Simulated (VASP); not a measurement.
# Ni (Fm-3m) in VASP: further runs

The runs below take Ni through relaxation of cell and atoms, single point, with PBEsol.

Program: VASP 6.6.1. These are calculated values, not measurements. Logs are shortened: lines on timing, memory, paths and dates and some standing lists are left out, and cuts for length are marked.

### 1 The cell of the first run

It takes space group Fm-3m (No. 225, cubic). Conventional cell: a = 3.524 Å, b = 3.524 Å, c = 3.524 Å, α = 90.00°, β = 90.00°, γ = 90.00°. Within 3.3 Å of Ni (site symmetry m-3m) lie 12 Ni at 2.49 Å.

### 2 Relaxation of cell and atoms, PBEsol, collinear spin, ferromagnetic start

INCAR reads:

```
ALGO = Normal
EDIFF = 1E-7
EDIFFG = -0.01
ENCUT = 600
GGA = PS
IBRION = 2
ISIF = 3
ISMEAR = -1
ISPIN = 2
LASPH = True
LCHARG = False
LMAXMIX = 4
LORBIT = 11
LREAL = False
LWAVE = False
MAGMOM = 0.8
NELM = 150
NSW = 80
PREC = Accurate
SIGMA = 0.05
```

KPOINTS reads:

```
k-points
0
Gamma
  15 15 15
```

POSCAR reads:

```
Ni
1.0
    0.0000000000      1.7619400000      1.7619400000
    1.7619400000      0.0000000000      1.7619400000
    1.7619400000      1.7619400000      0.0000000000
Ni
1
Direct
    0.0000000000      0.0000000000      0.0000000000
```

Potentials or basis: VASP PAW PBE potentials, release 64 (Ni).

Started as:

```
$ cat potpaw_PBE.64/Ni/POTCAR > POTCAR
$ mpirun -np 1 vasp_std > vasp.out
```

OUTCAR:

```text
EDIFF = 1E-7
   EDIFFG = -0.01
   ENCUT = 600
   GGA = PS
   IBRION = 2
   ISIF = 3
   ISMEAR = -1
   ISPIN = 2
   LASPH = True
   LORBIT = 11
   LREAL = False
   NELM = 150
   NSW = 80
   PREC = Accurate

 ion  position               nearest neighbor table
   1  0.000  0.000  0.000-

  LATTYP: Found a face centered cubic cell.
 ALAT       =     3.5238800000

  Lattice vectors:

 A1 = (   0.0000000000,   1.7619400000,   1.7619400000)
 A2 = (   1.7619400000,   0.0000000000,   1.7619400000)
 A3 = (   1.7619400000,   1.7619400000,   0.0000000000)

Analysis of symmetry for initial positions (statically):
=====================================================================
 Subroutine PRICEL returns:
 Original cell was already a primitive cell.

 Routine SETGRP: Setting up the symmetry group for a
 face centered cubic supercell.

 Subroutine GETGRP returns: Found 48 space group operations
 (whereof 48 operations were pure point group operations)
 out of a pool of 48 trial point group operations.

The static configuration has the point symmetry O_h .

Analysis of symmetry for dynamics (positions and initial velocities):
=====================================================================
 Subroutine PRICEL returns:
 Original cell was already a primitive cell.

 Routine SETGRP: Setting up the symmetry group for a
 face centered cubic supercell.

 Subroutine GETGRP returns: Found 48 space group operations
 (whereof 48 operations were pure point group operations)
 out of a pool of 48 trial point group operations.

The dynamic configuration has the point symmetry O_h .

Analysis of structural, dynamic, and magnetic symmetry:
=====================================================================
 Subroutine PRICEL returns:
 Original cell was already a primitive cell.

 Routine SETGRP: Setting up the symmetry group for a
 face centered cubic supercell.

 Subroutine GETGRP returns: Found 48 space group operations
 (whereof 48 operations were pure point group operations)
 out of a pool of 48 trial point group operations.

The overall configuration has the point symmetry O_h .

 Subroutine INISYM returns: Found 48 space group operations
 (whereof 48 operations are pure point group operations),
 and found     1 'primitive' translations

----------------------------------------------------------------------------------------

                                     Primitive cell

  volume of cell :      10.9396

  direct lattice vectors                    reciprocal lattice vectors
     0.000000000  1.761940000  1.761940000    -0.283778108  0.283778108  0.283778108
     1.761940000  0.000000000  1.761940000     0.283778108 -0.283778108  0.283778108
     1.761940000  1.761940000  0.000000000     0.283778108  0.283778108 -0.283778108

  length of vectors
     2.491759444  2.491759444  2.491759444     0.491518102  0.491518102  0.491518102

  position of ions in fractional coordinates (direct lattice)
     0.000000000  0.000000000  0.000000000

  ion indices of the primitive-cell ions
   primitive index   ion index
                 1           1

----------------------------------------------------------------------------------------

 KPOINTS: k-points

Automatic generation of k-mesh.
 Grid dimensions read from file:
 generate k-points for:   15   15   15

 Generating k-lattice:

  Cartesian coordinates                     Fractional coordinates (reciprocal lattice)
    -0.018918541  0.018918541  0.018918541     0.066666667  0.000000000  0.000000000
     0.018918541 -0.018918541  0.018918541     0.000000000  0.066666667  0.000000000
     0.018918541  0.018918541 -0.018918541     0.000000000  0.000000000  0.066666667

  Length of vectors
     0.032767873  0.032767873  0.032767873

  Shift w.r.t. Gamma in fractional coordinates (k-lattice)
     0.000000000  0.000000000  0.000000000

 Subroutine IBZKPT returns following result:
 ===========================================

 Found    120 irreducible k-points:

 Following reciprocal coordinates:
            Coordinates               Weight
  0.000000  0.000000  0.000000      1.000000
  0.066667  0.000000  0.000000      8.000000
  0.133333  0.000000  0.000000      8.000000
  0.200000  0.000000  0.000000      8.000000
  0.266667  0.000000  0.000000      8.000000
  0.333333  0.000000  0.000000      8.000000
[... 16 lines left out ...]
  0.133333  0.133333  0.000000      6.000000
  0.200000  0.133333  0.000000     24.000000
 [... further k-points ...]
   k-points           NKPTS =    120   k-points in BZ     NKDIM =    120   number of bands    NBANDS=      9
   number of dos      NEDOS =    301   number of ions     NIONS =      1
   total plane-waves  NPLWV =   8000
   dimension x,y,z NGX =    20 NGY =   20 NGZ =   20
   dimension x,y,z NGXF=    40 NGYF=   40 NGZF=   40
   ions per type =               1
   NGX,Y,Z   is equivalent  to a cutoff of  13.34, 13.34, 13.34 a.u.
   NGXF,Y,Z  is equivalent  to a cutoff of  26.69, 26.69, 26.69 a.u.
 SYSTEM =  unknown system
   PREC   = accura    normal or accurate (medium, high low for compatibility)
   ISTART =      0    job   : 0-new  1-cont  2-samecut
   ICHARG =      2    charge: 1-file 2-atom 10-const
   ISPIN  =      2    spin polarized calculation?
   LNONCOLLINEAR =      F non collinear calculations
   LSORBIT =      F    spin-orbit coupling
   LASPH  =      T    aspherical Exc in radial PAW
   ENCUT  =  600.0 eV  44.10 Ry    6.64 a.u.   4.98  4.98  4.98*2*pi/ulx,y,z
   NELM   =    150;   NELMIN=  2; NELMDL= -5     # of ELM steps
   EDIFF  = 0.1E-06   stopping-criterion for ELM
   LREAL  =      F    real-space projection
   EDIFFG = -.1E-01   stopping-criterion for IOM
   NSW    =     80    number of steps for IOM
   IBRION =      2    ionic relax: 0-MD 1-quasi-New 2-CG
   NFREE  =      1    steps in history (QN), initial steepest desc. (CG)
   ISIF   =      3    stress and relaxation
   ISYM   =      2    0-nonsym 1-usesym 2-fastsym
   POTIM  = 0.5000    time-step for ionic-motion
   TEBEG  =    0.0;   TEEND  =   0.0 temperature during run
   PSTRESS=    0.0 pullay stress
   NELECT =      10.0000    total number of electrons
   NUPDOWN=      -1.0000    fix difference up-down
   EMIN   =  10.00;   EMAX   =-10.00  energy-range for DOS
   EFERMI =   0.00;   METHOD = LEGACY
   ISMEAR =    -1;   SIGMA  =   0.05  broadening in eV -4-tet -1-fermi 0-gaus
   EFERMI_NEDOS =   21; number of points for ismear=-14 and -15
   IALGO  =     38    algorithm
   IMIX   =      4    mixing-type and parameters
     AMIX     =   0.40;   BMIX     =  1.00
     AMIX_MAG =   1.60;   BMIX_MAG =  1.00
  volume/ion in A,a.u.               =      10.94        73.82
  Fermi-wavevector in a.u.,A,eV,Ry     =   1.588816  3.002428 34.345698  2.524338
  Thomas-Fermi vector in A             =   2.687762
   LORBIT       =     11    0 simple, 1 ext, 2 COOP (PROOUT), +10 PAW based schemes
   GGA     = PS    functional components
   LHFCALC =     F    Hartree Fock is set to
   AEXX    =    0.0000 exact exchange contribution
   IVDW    =     0    specifies the selected vdW correction
   LEPSILON=     F    determine dielectric tensor
   LRPA    =     F    only Hartree local field effects (RPA)
 conjugate gradient relaxation of ions
 spin polarized calculation
  energy-cutoff  :      600.00
  volume of cell :       10.94
 maximum number of plane-waves:       375
   NGX =  9   NGY =  9   NGZ =  9

--------------------------------------- Ionic step        1  -------------------------------------------

 number of electron      10.0000010 magnetization       0.6465634

 Free energy of the ion-electron system (eV)
  ---------------------------------------------------
  ext. energy  EPLUGINS =         0.00000000
  ---------------------------------------------------
  free energy    TOTEN  =        -6.12403940 eV

  energy without entropy =       -6.10957376  energy(sigma->0) =       -6.11680658

------------------------ aborting loop because EDIFF is reached ----------------------------------------

  FORCE on cell =-STRESS in cart. coord.  units (eV):
  Direction    XX          YY          ZZ          XY          YZ          ZX
  --------------------------------------------------------------------------------------
  -------------------------------------------------------------------------------------
  Total       -0.7133051     -0.7133051     -0.7133051     -0.0000000     -0.0000000     -0.0000000
  in kB     -104.4678321   -104.4678321   -104.4678321     -0.0000000     -0.0000000     -0.0000000
  external PRESSURE =    -104.4678321 kB  Pullay stress =       0.0000000 kB

 VOLUME and BASIS-vectors are now :
 -----------------------------------------------------------------------------
  energy-cutoff  :      600.00
  volume of cell :       10.94
      direct lattice vectors                 reciprocal lattice vectors
     0.000000000  1.761940000  1.761940000    -0.283778108  0.283778108  0.283778108
     1.761940000  0.000000000  1.761940000     0.283778108 -0.283778108  0.283778108
     1.761940000  1.761940000  0.000000000     0.283778108  0.283778108 -0.283778108

 POSITION                                       TOTAL-FORCE (eV/Angst)
 -----------------------------------------------------------------------------------
      0.00000      0.00000      0.00000        -0.000000      0.000000      0.000000
 -----------------------------------------------------------------------------------
    total drift:                                0.000000      0.000000      0.000000

  FREE ENERGIE OF THE ION-ELECTRON SYSTEM (eV)
  ---------------------------------------------------
  free  energy   TOTEN  =        -6.1240393981 eV

  energy  without entropy=       -6.1095737606  energy(sigma->0) =       -6.11680658

--------------------------------------- Ionic step        2  -------------------------------------------

 number of electron       9.9999999 magnetization       0.6253183

 E-fermi :  10.6664     XC(G=0): -14.0374

 val. band max:       10.6530023181   @ k =  -0.3333   0.3333   0.0667
 cond. band min:      10.6676153303   @ k =  -0.4667   0.4667   0.0667
 fundamental gap:      0.0146130123
 Fermi energy:        10.6663898368

 spin component 1

 k-point     1 :       0.0000    0.0000    0.0000
  band No.  band energies     occupation
      1       0.8911      1.00000
      2       7.9703      1.00000
      3       7.9703      1.00000
      4       7.9703      1.00000
      5       9.3165      1.00000
      6       9.3165      1.00000
      7      35.2052      0.00000
      8      39.8348      0.00000
      9      39.8348      0.00000

 k-point     2 :       0.0667    0.0000    0.0000
  band No.  band energies     occupation
      1       1.0784      1.00000
      2       7.9170      1.00000
      3       8.0150      1.00000
      4       8.0150      1.00000
      5       9.2970      1.00000
      6       9.2970      1.00000
      7      34.7166      0.00000
      8      37.7659      0.00000
      9      39.4728      0.00000
[... 578 lines left out ...]
 POSITION                                       TOTAL-FORCE (eV/Angst)
 -----------------------------------------------------------------------------------
      1.70131      1.70131     -0.00000        -0.000000     -0.000000     -0.000000
 -----------------------------------------------------------------------------------
    total drift:                               -0.000000     -0.000000      0.000000

  FREE ENERGIE OF THE ION-ELECTRON SYSTEM (eV)
  ---------------------------------------------------
  free  energy   TOTEN  =        -6.1214380048 eV

  energy  without entropy=       -6.1083768031  energy(sigma->0) =       -6.11490740

--------------------------------------- Ionic step        3  -------------------------------------------

 number of electron       9.9999995 magnetization       0.6369079

 Free energy of the ion-electron system (eV)
  ---------------------------------------------------
  ext. energy  EPLUGINS =         0.00000000
  ---------------------------------------------------
  free energy    TOTEN  =        -6.14312734 eV

  energy without entropy =       -6.12936149  energy(sigma->0) =       -6.13624441

 E-fermi :   9.8534     XC(G=0): -13.7122

 val. band max:        9.8475727853   @ k =  -0.3333   0.3333   0.0667
 cond. band min:       9.8556012909   @ k =  -0.4667   0.4667   0.0667
 fundamental gap:      0.0080285056
 Fermi energy:         9.8533834485

 spin component 1

 k-point     1 :       0.0000    0.0000    0.0000
  band No.  band energies     occupation
      1       0.4681      1.00000
      2       7.3005      1.00000
      3       7.3005      1.00000
      4       7.3005      1.00000
      5       8.5495      1.00000
      6       8.5495      1.00000
      7      33.9454      0.00000
      8      38.1473      0.00000
      9      38.1473      0.00000

 k-point     2 :       0.0667    0.0000    0.0000
  band No.  band energies     occupation
      1       0.6481      1.00000
      2       7.2519      1.00000
      3       7.3418      1.00000
      4       7.3418      1.00000
      5       8.5317      1.00000
      6       8.5317      1.00000
      7      33.3891      0.00000
      8      36.1594      0.00000
      9      37.7575      0.00000
[... 578 lines left out ...]
 POSITION                                       TOTAL-FORCE (eV/Angst)
 -----------------------------------------------------------------------------------
      0.00000      0.00000      0.00000        -0.000000      0.000000      0.000000
 -----------------------------------------------------------------------------------
    total drift:                                0.000000      0.000000      0.000000

  FREE ENERGIE OF THE ION-ELECTRON SYSTEM (eV)
  ---------------------------------------------------
  free  energy   TOTEN  =        -6.1431273396 eV

  energy  without entropy=       -6.1293614878  energy(sigma->0) =       -6.13624441

 reached required accuracy - stopping structural energy minimisation

 total charge

# of ion       s       p       d       tot
------------------------------------------
    1        0.521   0.546   8.333   9.400

 magnetization (x)

# of ion       s       p       d       tot
------------------------------------------
    1       -0.006  -0.024   0.672   0.642
```

It took 29 s on 1 thread of Intel Xeon 6975P-C (Granite Rapids), shared host; peak memory 0.15 GiB.

What came out:

* Free energy: -6.1431 eV
* Relaxed volume: 10.39 Å³/atom
* Relaxed cell: a = 2.449 Å, b = 2.449 Å, c = 2.449 Å, α = 60.00°, β = 60.00°, γ = 60.00°
* Space group after relaxing (to 0.1 Å): Fm-3m (No. 225)
* Energy gained by relaxing: 19.1 meV/atom
* Ionic steps: 3
* Pressure after relaxing: -0.1 GPa
* Net moment: 0.64 μB per cell
* Site moments: Ni +0.64 μB
* Valence electrons inside the program's atomic spheres: Ni 9.40

Step by step:
```tsv
step	energy change (eV)	largest force (eV/Å)	pressure (GPa)	volume (Å³)
1	0.0000	0.0000	-10.45	10.94
2	0.0026	0.0000	13.73	9.85
3	-0.0191	0.0000	-0.09	10.39
```

Final structure:
```
Ni
1.0
     0.00000    1.73182    1.73182
     1.73182    0.00000    1.73182
     1.73182    1.73182    0.00000
Ni
1
Direct
  0.00000 0.00000 0.00000
```

Caveat: the PAW data sets were made with another functional, which shifts forces and pressure a little.

### 3 Single point, PBEsol, collinear spin, ferromagnetic start (9.14 Å³/atom)

This run uses another cell than the first one, of 9.14 Å³/atom.

INCAR reads:

```
SYSTEM = Ni
ALGO = Normal
EDIFF = 1E-6
ENCUT = 520
GGA = PS
ISIF = 2
ISMEAR = -1
ISPIN = 2
LASPH = .TRUE.
LCHARG = .FALSE.
LMAXMIX = 4
LORBIT = 11
LREAL = .FALSE.
LWAVE = .FALSE.
MAGMOM = 0.651
NBANDS = 15
NELM = 150
PREC = Accurate
SIGMA = 0.05
```

KPOINTS reads:

```
k-points
0
G
  26 26 26
  0 0 0
```

POSCAR reads:

```
Ni
1.0
    0.0000000000      1.6597107226      1.6597107226
    1.6597107226      0.0000000000      1.6597107226
    1.6597107226      1.6597107226      0.0000000000
Ni
1
Direct
    0.0000000000      0.0000000000      0.0000000000
```

Potentials or basis: VASP PAW PBE potentials, release 64 (Ni).

Started as:

```
$ cat potpaw_PBE.64/Ni/POTCAR > POTCAR
$ mpirun -np 1 vasp_std > vasp.out
```

Run time: 56 s. Hardware: 1 thread of Intel Xeon 6975P-C (Granite Rapids), shared host; peak memory 0.21 GiB.

It converged, with:

```
Free energy                                           : -6.0092 eV
Pressure                                              : 39.1 GPa
Net moment                                            : 0.57 μB per cell
Site moments                                          : Ni +0.56 μB
Valence electrons inside the program's atomic spheres : Ni 9.69
```

Levels at points of the mesh, in eV from the Fermi level:
Spin up:
| k point | band 2 | band 3 | band 4 | band 5 | band 6 | band 7 | band 8 | band 9 |
| --- | --- | --- | --- | --- | --- | --- | --- | --- |
| (0.00, 0.00, 0.00) | -2.89 | -2.89 | -2.89 | -1.40 | -1.40 | 25.15 | 30.39 | 30.39 |
| (0.50, 0.00, 0.00) | -2.91 | -2.91 | -0.67 | -0.51 | -0.51 | 7.03 | 23.55 | 27.79 |
| (0.50, 0.50, 0.00) | -5.21 | -0.47 | -0.31 | -0.31 | 2.52 | 10.87 | 16.47 | 16.47 |
Spin down:
```tsv
k point	band 3	band 4	band 5	band 6	band 7	band 8
(0.00, 0.00, 0.00)	-2.24	-2.24	-0.84	-0.84	25.07	30.38
(0.50, 0.00, 0.00)	-2.35	-0.68	0.18	0.18	7.43	23.48
(0.50, 0.50, 0.00)	0.11	0.45	0.45	2.53	11.14	16.51
```

Caveat: the cell stands under pressure; the PAW data sets were made with another functional, which shifts forces and pressure a little.

[end of part 1 of 2]
